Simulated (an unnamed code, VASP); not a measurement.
**Two plane-wave programs on InSe**

```
Se In
1.0
     4.04733    0.00000    0.00000
    -2.02366    3.50509    0.00000
     0.00000    0.00000   34.33362
Se In
4 4
Direct
  0.33333 0.66667 0.29126
  0.33333 0.66667 0.44586
  0.66667 0.33333 0.55416
  0.66667 0.33333 0.70874
  0.00000 0.00000 0.32787
  0.00000 0.00000 0.40925
  0.33333 0.66667 0.59076
  0.33333 0.66667 0.67214
```

Alike in both runs: task relaxation of the atoms; functional PBE; dispersion D3(BJ); k mesh 9 × 9 × 1; occupations gaussian, width 0.05 eV; no spin polarisation.

```csv
,VASP,unnamed code
version,VASP 6.6.1,unnamed code
potentials or method,"VASP PAW PBE potentials, release 64 (Se, In_d)","scalar-relativistic, plane waves, PAW"
plane-wave cutoff (eV),520,420
valence electrons in the cell,76,116
```

The unnamed code gave:

- gap on the k mesh at the Fermi level, each at its own relaxed structure (eV): 0.98

**Question.** What did VASP give for the same quantities?

**Answer.** gap on the k mesh at the Fermi level, each at its own relaxed structure (eV): 0.97.

VASP's potentials hold 76 valence electrons a cell and the unnamed code's 116, so a difference there can come from the potentials and not from the codes.

Run times:

- unnamed code: 273 s of wall time on 2 threads of an Arm Neoverse N1, started by `dft run input.yaml --threads 2 --pin off --max-ram 4423MiB --backend cpu --events-out ev --progress --plain --runs-dir out`.

Each time is that of a single run on a shared host, so it is rough. The unnamed code's time covers its whole relaxation, of 6 steps. The unnamed code was a development build. These times show the scale of the cost.
